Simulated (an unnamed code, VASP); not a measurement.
Two plane-wave programs on RbVF3

File INCAR:

```
SYSTEM = RbVF3
  ALGO = Normal
  EDIFF = 1E-6
  ENCUT = 520
  ISIF = 2
  ISMEAR = 0
  ISPIN = 2
  LASPH = .True.
  LCHARG = .False.
  LDAU = .True.
  LDAUJ = 0 0 0
  LDAUL = -1 2 -1
  LDAUPRINT = 1
  LDAUTYPE = 2
  LDAUU = 0 4 0
  LMAXMIX = 4
  LORBIT = 11
  LREAL = .False.
  LWAVE = .False.
  MAGMOM = 0 2.48 0.02 0.02 0.02
  NBANDS = 34
  NELM = 150
  PREC = Accurate
  SIGMA = 0.05
```

Contents of KPOINTS:

```
k-points
0
Gamma
  5 5 5
  0 0 0
```

POSCAR

```
RbVF3
1.0
    4.1819996800      0.0000000000      0.0000000000
    0.0000000000      4.1819996800      0.0000000000
    0.0000000000      0.0000000000      4.1819996800
Rb V F
1 1 3
Direct
    0.0000000000      0.0000000000      0.0000000000
    0.5000000000      0.5000000000      0.5000000000
    0.5000000000      0.5000000000      0.0000000000
    0.0000000000      0.5000000000      0.5000000000
    0.5000000000      0.0000000000      0.5000000000
```

Input for the unnamed code:

```yaml
crystal:
  lattice:
    - [4.18199968, 0.0, 0.0]
    - [0.0, 4.18199968, 0.0]
    - [0.0, 0.0, 4.18199968]
  atoms:
    - { symbol: Rb, position: [0.0, 0.0, 0.0] }
    - { symbol: V, position: [0.5, 0.5, 0.5], spin: 3.0 }
    - { symbol: F, position: [0.5, 0.5, 0.0] }
    - { symbol: F, position: [0.0, 0.5, 0.5] }
    - { symbol: F, position: [0.5, 0.0, 0.5] }
basis:
  ecutwfc: 420
  ecutrho_ratio: 4
kpoints:
  mp_grid: { grid: [5, 5, 5] }
hamiltonian:
  xc: lda
  hubbard:
    sites:
      - { site: 1, l: d, u_eff: 4.0, starting_ns: [{ spin: up, occupation_matrix: s1up }, { spin: down, occupation_matrix: s1down }] }
    occupation_matrices:
      s1up:
        matrix:
          - [0.73849, 0.10145, -0.27138, -0.27445, -0.08413]
          - [0.10145, 0.19706, -0.1973, 0.23153, -0.18449]
          - [-0.27138, -0.1973, 0.51462, -0.27341, -0.19471]
          - [-0.27445, 0.23153, -0.27341, 0.62767, -0.06593]
          - [-0.08413, -0.18449, -0.19471, -0.06593, 0.87217]
      s1down:
        matrix:
          - [0.02, 0.0, 0.0, 0.0, 0.0]
          - [0.0, 0.02, 0.0, 0.0, 0.0]
          - [0.0, 0.0, 0.02, 0.0, 0.0]
          - [0.0, 0.0, 0.0, 0.02, 0.0]
          - [0.0, 0.0, 0.0, 0.0, 0.02]
    ns_hold: { iters: 12 }
scf:
  occupations: { method: gaussian, width: 0.05 }
  lower_state_search: "off"
  max_iter: 150
output:
  forces: true
  stress: true
  eigenvalues: true
  populations: true
  hubbard: { sites: [{ site: 1, l: d }] }
magnetization:
  spin_polarized: true
```

Alike in both runs: task single point; functional LDA; k mesh 5 × 5 × 5; occupations gaussian, width 0.05 eV; collinear spin; Hubbard terms V d U = 4.0 eV.

```csv
,VASP,unnamed code
version,VASP 6.6.1,unnamed code
potentials or method,"VASP PAW LDA potentials, release 64 (Rb_sv, V_sv, F)","scalar-relativistic, plane waves, PAW"
plane-wave cutoff (eV),520,420
valence electrons in the cell,43,43
```

|  | VASP | unnamed code | unnamed code less VASP |
| --- | --- | --- | --- |
| gap on the k mesh at the Fermi level (eV) | 2.28 | 2.79 | +0.510 |
| least direct gap on the mesh (eV) | 3.38 | 3.77 | +0.388 |
| pressure (GPa) | -3.3 | -3.8 | -0.58 |
| net moment per atom (μB) | 0.60 | 0.60 | 0.000 |
| size of the moment on the site where the two differ most (μB) | 2.72 | 2.25 | -0.466 |

LDA's correlation is that of Perdew and Zunger in VASP and of Perdew and Wang (1992) in the unnamed code. Site moments also hang on the region over which each program counts them. The programs project onto different local orbitals, so the same U acts differently, and such runs can settle in different states. The unnamed code's warnings: specified occupation not kept, symmetry narrowed by occupation matrices.

Time and hardware:

|  | unnamed code | VASP |
| --- | --- | --- |
| wall time | 52 s | not given |
| run on | 4 threads | 1 core |
| processor | Arm Neoverse V1 | AMD EPYC 7R13 (Zen 3) |
| launch command | `dft run input.yaml --threads 4 --pin off --max-ram 6144MiB --backend cpu --events-out ev --progress --plain --runs-dir out` | `mpirun -np 1 vasp_std > vasp.out` |

Each run was timed once on a host shared with other jobs, which can slow it. A time includes anything else that the run computed. The unnamed code was a development build.
